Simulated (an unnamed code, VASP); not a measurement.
## Two plane-wave programs on SrBrCl

```
CELL_PARAMETERS angstrom
4.23962 0.00000 0.00000
-2.11981 3.67162 0.00000
0.00000 0.00000 24.43079
ATOMIC_POSITIONS crystal
Sr 0.00000 0.00000 0.25998
Sr 0.44444 0.88889 0.53168
Cl 0.33333 0.66667 0.32604
Cl 0.77778 0.55556 0.46562
Br 0.33333 0.66667 0.18419
Br 0.77778 0.55556 0.60746
```

Alike in both runs: task single point; functional PBE; dispersion D3(BJ); k mesh 9 × 9 × 1; occupations gaussian, width 0.05 eV; no spin polarisation.

|  | VASP | unnamed code |
| --- | --- | --- |
| version | VASP 6.6.1 | unnamed code |
| potentials or method | VASP PAW PBE potentials, release 64 (Sr_sv, Cl, Br), cutoff 400 eV | scalar-relativistic, plane waves, PAW |
| valence electrons in the cell | 48 | 48 |

```tsv
	VASP	unnamed code	unnamed code less VASP
gap on the k mesh at the Fermi level (eV)	4.54	4.54	-0.005
least direct gap on the mesh (eV)	4.56	4.55	-0.004
rms of the force components (eV/Å)	0.020	0.014	-0.0053
```

How long it took:

|  | VASP | unnamed code |
| --- | --- | --- |
| wall time | not given | 31 s |
| run on | 1 core | 1 thread |
| processor | Intel Xeon 8259CL | Arm Neoverse V2 |
| launch command | `mpirun -np 1 vasp_std > vasp.out` | `dft run input.yaml --threads 1 --pin off --max-ram 3072MiB --backend cpu --events-out ev --progress --plain --runs-dir out` |

Each time is that of a single run on a host shared with other jobs, which can slow it. A run may also have computed things that aren't shown. The unnamed code was a development build. These times show the scale of the cost.
